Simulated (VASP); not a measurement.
# BP (F-43m) in VASP: vibrations by perturbation theory with PBE

Aim: the vibrations by perturbation theory of BP with PBE.

All numbers are computed with VASP 6.6.1; they aren't measurements. Logs are shortened: lines on timing, memory, paths and dates and some standing lists are left out, and cuts for length are marked.

## Step 1: The cell of the first run

It takes space group F-43m (No. 216, cubic). Conventional cell: a = 4.538 Å, b = 4.538 Å, c = 4.538 Å, α = 90.00°, β = 90.00°, γ = 90.00°. B (site symmetry -43m) has 4 P at 1.97 Å within 2.6 Å. Within 2.6 Å of P (site symmetry -43m) lie 4 B at 1.97 Å.

## Step 2: Vibrations by perturbation theory, PBE

The input, INCAR:

```
PREC = Accurate ; ENCUT = 500
EDIFF = 1E-8 ; ISMEAR = 0
SIGMA = 0.01 ; LREAL = F
LASPH = T ; NELM = 120
ALGO = Normal ; ISIF = 2
LWAVE = F ; LCHARG = F
GGA = PE ; NBANDS = 11
IBRION = 8 ; NSW = 1
GGA_COMPAT = F
```

The input, KPOINTS:

```
regular mesh
0
Gamma
  8 8 8
```

The input, POSCAR:

```
BP
1.0
    0.0000000000      2.2690000000      2.2690000000
    2.2690000000      0.0000000000      2.2690000000
    2.2690000000      2.2690000000      0.0000000000
B P
1 1
Direct
    0.0000000000      0.0000000000      0.0000000000
    0.2500000000      0.2500000000      0.2500000000
```

Potentials or basis: VASP PAW PBE potentials, release 64 (B, P).

The run is started by

```
cat potpaw_PBE.64/B/POTCAR potpaw_PBE.64/P/POTCAR > POTCAR
mpirun -np 1 vasp_std > vasp.out
```

OUTCAR:

```text
PREC = Accurate
   ENCUT = 500
   EDIFF = 1E-8
   ISMEAR = 0
   LREAL = F
   LASPH = T
   NELM = 120
   ISIF = 2
   GGA = PE
   IBRION = 8
   NSW = 1

 ion  position               nearest neighbor table
   1  0.000  0.000  0.000-   2 1.97   2 1.97   2 1.97   2 1.97
   2  0.250  0.250  0.250-   1 1.97   1 1.97   1 1.97   1 1.97

  LATTYP: Found a face centered cubic cell.
 ALAT       =     4.5380000000

  Lattice vectors:

 A1 = (   0.0000000000,   2.2690000000,   2.2690000000)
 A2 = (   2.2690000000,   0.0000000000,   2.2690000000)
 A3 = (   2.2690000000,   2.2690000000,   0.0000000000)

Analysis of symmetry for initial positions (statically):
=====================================================================
 Subroutine PRICEL returns:
 Original cell was already a primitive cell.

 Routine SETGRP: Setting up the symmetry group for a
 face centered cubic supercell.

 Subroutine GETGRP returns: Found 24 space group operations
 (whereof 24 operations were pure point group operations)
 out of a pool of 48 trial point group operations.

The static configuration has the point symmetry T_d .

Analysis of symmetry for dynamics (positions and initial velocities):
=====================================================================
 Subroutine PRICEL returns:
 Original cell was already a primitive cell.

 Routine SETGRP: Setting up the symmetry group for a
 face centered cubic supercell.

 Subroutine GETGRP returns: Found 24 space group operations
 (whereof 24 operations were pure point group operations)
 out of a pool of 48 trial point group operations.

The dynamic configuration has the point symmetry T_d .

 Subroutine INISYM returns: Found 24 space group operations
 (whereof 24 operations are pure point group operations),
 and found     1 'primitive' translations

----------------------------------------------------------------------------------------

                                     Primitive cell

  volume of cell :      23.3633

  direct lattice vectors                    reciprocal lattice vectors
     0.000000000  2.269000000  2.269000000    -0.220361393  0.220361393  0.220361393
     2.269000000  0.000000000  2.269000000     0.220361393 -0.220361393  0.220361393
     2.269000000  2.269000000  0.000000000     0.220361393  0.220361393 -0.220361393

  length of vectors
     3.208850573  3.208850573  3.208850573     0.381677128  0.381677128  0.381677128

  position of ions in fractional coordinates (direct lattice)
     0.000000000  0.000000000  0.000000000
     0.250000000  0.250000000  0.250000000

  ion indices of the primitive-cell ions
   primitive index   ion index
                 1           1
                 2           2

----------------------------------------------------------------------------------------

 KPOINTS: regular mesh

Automatic generation of k-mesh.
 Grid dimensions read from file:
 generate k-points for:    8    8    8

 Generating k-lattice:

  Cartesian coordinates                     Fractional coordinates (reciprocal lattice)
    -0.027545174  0.027545174  0.027545174     0.125000000  0.000000000  0.000000000
     0.027545174 -0.027545174  0.027545174     0.000000000  0.125000000  0.000000000
     0.027545174  0.027545174 -0.027545174     0.000000000  0.000000000  0.125000000

  Length of vectors
     0.047709641  0.047709641  0.047709641

  Shift w.r.t. Gamma in fractional coordinates (k-lattice)
     0.000000000  0.000000000  0.000000000

 Subroutine IBZKPT returns following result:
 ===========================================

 Found     29 irreducible k-points:

 Following reciprocal coordinates:
            Coordinates               Weight
  0.000000  0.000000  0.000000      1.000000
  0.125000  0.000000  0.000000      8.000000
  0.250000  0.000000  0.000000      8.000000
  0.375000  0.000000  0.000000      8.000000
  0.500000  0.000000  0.000000      4.000000
  0.125000  0.125000  0.000000      6.000000
[... 16 lines left out ...]
  0.500000  0.250000  0.125000     48.000000
 -0.375000  0.250000  0.125000     24.000000
 [... further k-points ...]
   k-points           NKPTS =     29   k-points in BZ     NKDIM =     29   number of bands    NBANDS=     11
   number of dos      NEDOS =    301   number of ions     NIONS =      2
   total plane-waves  NPLWV =  13824
   dimension x,y,z NGX =    24 NGY =   24 NGZ =   24
   dimension x,y,z NGXF=    48 NGYF=   48 NGZF=   48
   ions per type =               1   1
   NGX,Y,Z   is equivalent  to a cutoff of  12.43, 12.43, 12.43 a.u.
   NGXF,Y,Z  is equivalent  to a cutoff of  24.87, 24.87, 24.87 a.u.
 SYSTEM =  unknown system
   PREC   = accura    normal or accurate (medium, high low for compatibility)
   ISTART =      0    job   : 0-new  1-cont  2-samecut
   ICHARG =      2    charge: 1-file 2-atom 10-const
   ISPIN  =      1    spin polarized calculation?
   LNONCOLLINEAR =      F non collinear calculations
   LSORBIT =      F    spin-orbit coupling
   LASPH  =      T    aspherical Exc in radial PAW
   ENCUT  =  500.0 eV  36.75 Ry    6.06 a.u.   5.85  5.85  5.85*2*pi/ulx,y,z
   NELM   =    120;   NELMIN=  2; NELMDL= -5     # of ELM steps
   EDIFF  = 0.1E-07   stopping-criterion for ELM
   LREAL  =      F    real-space projection
   EDIFFG = 0.1E-06   stopping-criterion for IOM
   NSW    =      1    number of steps for IOM
   IBRION =      8    ionic relax: 0-MD 1-quasi-New 2-CG
   NFREE  =      0    steps in history (QN), initial steepest desc. (CG)
   ISIF   =      2    stress and relaxation
   ISYM   =      2    0-nonsym 1-usesym 2-fastsym
   POTIM  = 0.5000    time-step for ionic-motion
   TEBEG  =    0.0;   TEEND  =   0.0 temperature during run
   PSTRESS=    0.0 pullay stress
   NELECT =       8.0000    total number of electrons
   NUPDOWN=      -1.0000    fix difference up-down
   EMIN   =  10.00;   EMAX   =-10.00  energy-range for DOS
   EFERMI =   0.00;   METHOD = LEGACY
   ISMEAR =     0;   SIGMA  =   0.01  broadening in eV -4-tet -1-fermi 0-gaus
   EFERMI_NEDOS =   21; number of points for ismear=-14 and -15
   IALGO  =     38    algorithm
   IMIX   =      4    mixing-type and parameters
     AMIX     =   0.40;   BMIX     =  1.00
     AMIX_MAG =   1.60;   BMIX_MAG =  1.00
  volume/ion in A,a.u.               =      11.68        78.83
  Fermi-wavevector in a.u.,A,eV,Ry     =   1.145320  2.164342 17.847562  1.311759
  Thomas-Fermi vector in A             =   2.282009
   LORBIT       =      0    0 simple, 1 ext, 2 COOP (PROOUT), +10 PAW based schemes
   GGA     = PE    functional components
   LHFCALC =     F    Hartree Fock is set to
   AEXX    =    0.0000 exact exchange contribution
   IVDW    =     0    specifies the selected vdW correction
   LEPSILON=     F    determine dielectric tensor
   LRPA    =     F    only Hartree local field effects (RPA)
 non-spin polarized calculation
 Gauss-broadening in eV      SIGMA  =   0.01
  energy-cutoff  :      500.00
  volume of cell :       23.36
 maximum number of plane-waves:       609
   NGX = 11   NGY = 11   NGZ = 11

--------------------------------------- Ionic step        1  -------------------------------------------

 number of electron       8.0000000 magnetization

 Free energy of the ion-electron system (eV)
  ---------------------------------------------------
  ext. energy  EPLUGINS =         0.00000000
  ---------------------------------------------------
  free energy    TOTEN  =       -12.92828066 eV

  energy without entropy =      -12.92828066  energy(sigma->0) =      -12.92828066

 E-fermi :   7.5722     XC(G=0): -10.9068

 val. band max:        7.4337326828   @ k =   0.0000   0.0000   0.0000
 cond. band min:       8.7028808072   @ k =   0.3750   0.3750   0.0000
 fundamental gap:      1.2691481244
 Fermi energy:         7.5721546064

 k-point     1 :       0.0000    0.0000    0.0000
  band No.  band energies     occupation
      1      -8.0270      2.00000
      2       7.4337      2.00000
      3       7.4337      2.00000
      4       7.4337      2.00000
      5      10.8340      0.00000
      6      10.8340      0.00000
      7      10.8340      0.00000
      8      14.8081      0.00000
      9      18.9465      0.00000
     10      19.5618      0.00000
     11      19.5618      0.00000
[... 309 lines left out ...]
 k-point    24 :      -0.3750    0.2500    0.1250
  band No.  band energies     occupation
      1      -4.0448      2.00000
      2      -1.0146      2.00000
      3       2.9068      2.00000
      4       4.3179      2.00000
      5      11.6257      0.00000
      6      12.6323      0.00000
      7      15.7428      0.00000
      8      17.2235      0.00000
      9      17.8883      0.00000
     10      21.8537      0.00000
     11      24.2857      0.00000

 [... further k-points ...]

------------------------ aborting loop because EDIFF is reached ----------------------------------------

  FORCE on cell =-STRESS in cart. coord.  units (eV):
  Direction    XX          YY          ZZ          XY          YZ          ZX
  --------------------------------------------------------------------------------------
  -------------------------------------------------------------------------------------
  Total        0.1348087      0.1348087      0.1348087      0.0000000      0.0000000      0.0000000
  in kB        9.2447496      9.2447496      9.2447496      0.0000000      0.0000000      0.0000000
  external PRESSURE =       9.2447496 kB  Pullay stress =       0.0000000 kB

 VOLUME and BASIS-vectors are now :
 -----------------------------------------------------------------------------
  energy-cutoff  :      500.00
  volume of cell :       23.36
      direct lattice vectors                 reciprocal lattice vectors
     0.000000000  2.269000000  2.269000000    -0.220361393  0.220361393  0.220361393
     2.269000000  0.000000000  2.269000000     0.220361393 -0.220361393  0.220361393
     2.269000000  2.269000000  0.000000000     0.220361393  0.220361393 -0.220361393

 POSITION                                       TOTAL-FORCE (eV/Angst)
 -----------------------------------------------------------------------------------
      0.00000      0.00000      0.00000        -0.000000     -0.000000     -0.000000
      1.13450      1.13450      1.13450         0.000000      0.000000      0.000000
 -----------------------------------------------------------------------------------
    total drift:                                0.000000      0.000000      0.000000

  FREE ENERGIE OF THE ION-ELECTRON SYSTEM (eV)
  ---------------------------------------------------
  free  energy   TOTEN  =       -12.9282806558 eV

  energy  without entropy=      -12.9282806558  energy(sigma->0) =      -12.92828066

[... ionic steps 2 to 3 ...]

--------------------------------------- Ionic step        4  -------------------------------------------

------------------------ aborting loop because EDIFF is reached ----------------------------------------

[... ionic steps 5 to 6 ...]

--------------------------------------- Ionic step        7  -------------------------------------------

 Free energy of the ion-electron system (eV)
  ---------------------------------------------------
  ---------------------------------------------------
  free energy    TOTEN  =        -0.04098918 eV

  energy without entropy =       -0.04098918

------------------------ aborting loop because EDIFF is reached ----------------------------------------

 INTERNAL STRAIN TENSOR  FOR ION    2  DIRECTION 1   (eV/Angst):
 -----------------------------------------------------------------------------
     0.00644  0.00000  0.00000
     0.00000  0.00008 -6.73021
     0.00000 -6.73021  0.00008

 INTERNAL STRAIN TENSOR FOR ION    2 for displacements in x,y,z  (eV/Angst):
          X           Y           Z          XY          YZ          ZX
  --------------------------------------------------------------------------------
  x     0.00000     0.00000     0.00000     0.00000    -6.73021     0.00000
  y     0.00000     0.00000     0.00000     0.00000     0.00000    -6.73021
  z     0.00000     0.00000     0.00000    -6.73021     0.00000     0.00000

 SECOND DERIVATIVES (NOT SYMMETRIZED)
 ------------------------------------
               1X          1Y          1Z          2X          2Y          2Z
  1X   -19.069642    0.000000    0.000000   19.069642    0.000000    0.000000
  1Y     0.000000  -19.069642    0.000000    0.000000   19.069642    0.000000
  1Z     0.000000    0.000000  -19.069642    0.000000    0.000000   19.069642
  2X    19.075790    0.000000    0.000000  -19.075790    0.000000    0.000000
  2Y     0.000000   19.075790    0.000000    0.000000  -19.075790    0.000000
  2Z     0.000000    0.000000   19.075790    0.000000    0.000000  -19.075790

 Eigenvectors and eigenvalues of the dynamical matrix
 ----------------------------------------------------

   1 f  =   24.116747 THz   151.529992 2PiTHz  804.448097 cm-1    99.738808 meV
             X         Y         Z           dx          dy          dz
      0.000000  0.000000  0.000000    -0.000000   -0.860935    0.000000
      1.134500  1.134500  1.134500     0.000000    0.508715    0.000000
[... 21 lines left out ...]
   6 f/i=    0.001702 THz     0.010695 2PiTHz    0.056780 cm-1     0.007040 meV
             X         Y         Z           dx          dy          dz
      0.000000  0.000000  0.000000     0.507635    0.033126    0.000000
      1.134500  1.134500  1.134500     0.859108    0.056062    0.000000

--------------------------------------------------------------------------------------------------------

 ELASTIC MODULI CONTR FROM IONIC RELAXATION (kBar)
 Direction    XX          YY          ZZ          XY          YZ          ZX
 --------------------------------------------------------------------------------
 XX          -0.0000      0.0000      0.0000      0.0000     -0.0000      0.0000
 YY           0.0000     -0.0000     -0.0000      0.0000      0.0000      0.0000
 ZZ           0.0000     -0.0000     -0.0000     -0.0000      0.0000      0.0000
 XY           0.0000      0.0000     -0.0000   -173.4124      0.0000      0.0000
 YZ          -0.0000      0.0000      0.0000      0.0000   -173.4124      0.0000
 ZX           0.0000      0.0000      0.0000      0.0000      0.0000   -173.4124
 --------------------------------------------------------------------------------
```

Run time: 52 s. Hardware: 1 thread of Intel Xeon 8481C, shared host; peak memory 0.18 GiB.

Results:

| Item | Value |
| --- | --- |
| Highest phonon frequency at Γ, LO-TO splitting left out | 804 cm⁻¹ |

Phonon frequencies in cm⁻¹ (negative: imaginary):
```tsv
q point	frequencies
(0.000, 0.000, 0.000)	0 0 0 804 804 804
```
